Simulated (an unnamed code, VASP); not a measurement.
Two plane-wave programs on Ti14WN16

The input INCAR:

```
SYSTEM = Ti14WN16
ALGO     = Normal         ! electronic algorithm
EDIFF    = 1E-6           ! SCF threshold, eV
ENCUT    = 520            ! plane-wave cutoff, eV
GGA      = PE             ! functional
GGA_COMPAT= .False.      
ISIF     = 2              ! what is computed and relaxed
ISMEAR   = 1              ! smearing method
LASPH    = .True.         ! aspherical terms in the spheres
LCHARG   = .False.        ! write CHGCAR
LREAL    = Auto         
LWAVE    = .False.        ! write WAVECAR
NBANDS   = 152            ! bands
NELM     = 120            ! most SCF steps
PREC     = Accurate       ! precision mode
SIGMA    = 0.1            ! smearing width, eV
```

File KPOINTS:

```
k-points
0
Gamma
  2 2 2
  0 0 0
```

POSCAR

```
Ti14WN16
1.0
   -4.2465873400      4.2465873400      4.2465873400
    4.2465873400     -4.2465873400      4.2465873400
    4.2465873400      4.2465873400     -4.2465873400
W Ti N
1 14 16
Direct
    0.1710505400      0.2475495000      0.1872218800
   -0.0106888600      0.2469586500      0.7520406500
    0.0011992100      0.5052564800      0.5032616100
   -0.0101981800      0.7403427900      0.2341644800
    0.2358000300     -0.0189559300      0.7472920700
    0.2605050800      0.2468808100      0.5419011500
    0.2403623600      0.7358473600     -0.0031582700
    0.4843496800     -0.0102869200      0.4828636300
    0.5370812500      0.2471511700      0.2470695500
    0.5021340100      0.5127136800      0.0126762500
    0.4968913500      0.7536102800      0.7412986900
    0.7424585700     -0.0110724900      0.2456398400
    0.7425719500      0.2467815300     -0.0282911800
    0.7417719600      0.5038148700      0.7397500100
    0.7513974000      0.7581717800      0.5079604100
   -0.0034523300     -0.0035845400      0.5000435700
   -0.0499116400      0.2464731000      0.2483497200
   -0.0010627700      0.4992446000      0.0002428900
   -0.0073294700      0.7441446700      0.7469202100
    0.2471447200      0.0168980000      0.2467990900
    0.2674711600      0.2472816000     -0.0235898300
    0.2470608800      0.4975056600      0.7505113600
    0.2460563100      0.7562662000      0.5038561400
    0.4992666100     -0.0070847900     -0.0065753800
    0.5041278700      0.2470474800      0.7573028700
    0.4773482600      0.4772885000      0.4768605400
    0.4952684300      0.7494194200      0.2497175600
    0.7466202400     -0.0053324400      0.7479277300
    0.7490705800      0.2467879700      0.5085699800
    0.7536409900      0.5011185400      0.2474536700
    0.7370106500      0.7380797400     -0.0053619400
```

Input for the unnamed code:

```yaml
crystal:
  lattice:
    - [-4.24658734, 4.24658734, 4.24658734]
    - [4.24658734, -4.24658734, 4.24658734]
    - [4.24658734, 4.24658734, -4.24658734]
  atoms:
    - { symbol: W, position: [0.17105054, 0.2475495, 0.18722188] }
    - { symbol: Ti, position: [-0.01068886, 0.24695865, 0.75204065] }
    - { symbol: Ti, position: [0.00119921, 0.50525648, 0.50326161] }
    - { symbol: Ti, position: [-0.01019818, 0.74034279, 0.23416448] }
    - { symbol: Ti, position: [0.23580003, -0.01895593, 0.74729207] }
    - { symbol: Ti, position: [0.26050508, 0.24688081, 0.54190115] }
    - { symbol: Ti, position: [0.24036236, 0.73584736, -0.00315827] }
    - { symbol: Ti, position: [0.48434968, -0.01028692, 0.48286363] }
    - { symbol: Ti, position: [0.53708125, 0.24715117, 0.24706955] }
    - { symbol: Ti, position: [0.50213401, 0.51271368, 0.01267625] }
    - { symbol: Ti, position: [0.49689135, 0.75361028, 0.74129869] }
    - { symbol: Ti, position: [0.74245857, -0.01107249, 0.24563984] }
    - { symbol: Ti, position: [0.74257195, 0.24678153, -0.02829118] }
    - { symbol: Ti, position: [0.74177196, 0.50381487, 0.73975001] }
    - { symbol: Ti, position: [0.7513974, 0.75817178, 0.50796041] }
    - { symbol: "N", position: [-0.00345233, -0.00358454, 0.50004357] }
    - { symbol: "N", position: [-0.04991164, 0.2464731, 0.24834972] }
    - { symbol: "N", position: [-0.00106277, 0.4992446, 0.00024289] }
    - { symbol: "N", position: [-0.00732947, 0.74414467, 0.74692021] }
    - { symbol: "N", position: [0.24714472, 0.016898, 0.24679909] }
    - { symbol: "N", position: [0.26747116, 0.2472816, -0.02358983] }
    - { symbol: "N", position: [0.24706088, 0.49750566, 0.75051136] }
    - { symbol: "N", position: [0.24605631, 0.7562662, 0.50385614] }
    - { symbol: "N", position: [0.49926661, -0.00708479, -0.00657538] }
    - { symbol: "N", position: [0.50412787, 0.24704748, 0.75730287] }
    - { symbol: "N", position: [0.47734826, 0.4772885, 0.47686054] }
    - { symbol: "N", position: [0.49526843, 0.74941942, 0.24971756] }
    - { symbol: "N", position: [0.74662024, -0.00533244, 0.74792773] }
    - { symbol: "N", position: [0.74907058, 0.24678797, 0.50856998] }
    - { symbol: "N", position: [0.75364099, 0.50111854, 0.24745367] }
    - { symbol: "N", position: [0.73701065, 0.73807974, -0.00536194] }
basis:
  ecutwfc: 420
  xc_grid: 2
hamiltonian:
  xc: pbe
  pseudopotentials: { kind: paw, paw: { folder: soft_1 } }
kpoints:
  mp_grid: { grid: [2, 2, 2] }
scf:
  occupations: { method: methfessel_paxton, width: 0.1 }
  max_iter: 160
output:
  forces: true
  eigenvalues: true
checkpoint:
  write: "../q0.top.mesh.run"
  compress: false
  write_wavefunctions: false
  write_every: 100000
```

Alike in both runs: task single point; functional PBE; k mesh 2 × 2 × 2; occupations methfessel-paxton of order 1, width 0.1 eV; no spin polarisation.

|  | VASP | unnamed code |
| --- | --- | --- |
| version | VASP 6.6.1 | unnamed code |
| potentials or method | VASP PAW PBE potentials, release 64 (W_sv, Ti_sv, N) | plane-wave PAW DFT |
| plane-wave cutoff (eV) | 520 | 420 |
| valence electrons in the cell | 262 | 262 |

|  | VASP | unnamed code | unnamed code less VASP |
| --- | --- | --- | --- |
| rms of the force components (eV/Å) | 0.333 | 0.326 | -0.0073 |

Atom by atom the forces differ by 0.021 eV/Å (rms over components).

The k mesh is coarse, so the values compare programs but aren't converged. Spin-orbit coupling is off throughout.

Run times:

|  | unnamed code | VASP |
| --- | --- | --- |
| wall time | 3.9 s | not given |
| run on | 8 threads | 1 core |
| processor | Intel Xeon Platinum 8488C (Sapphire Rapids) | Intel Xeon 8259CL |
| launch command | `dft run input.yaml --threads 8 --pin off --max-ram 18841MiB --backend cpu --events-out ev --progress --plain --runs-dir out` | `mpirun -np 1 vasp_std > vasp.out` |

Each time is that of a single run on a shared host, so it is rough. A time includes anything else that the run computed. The unnamed code was a development build.
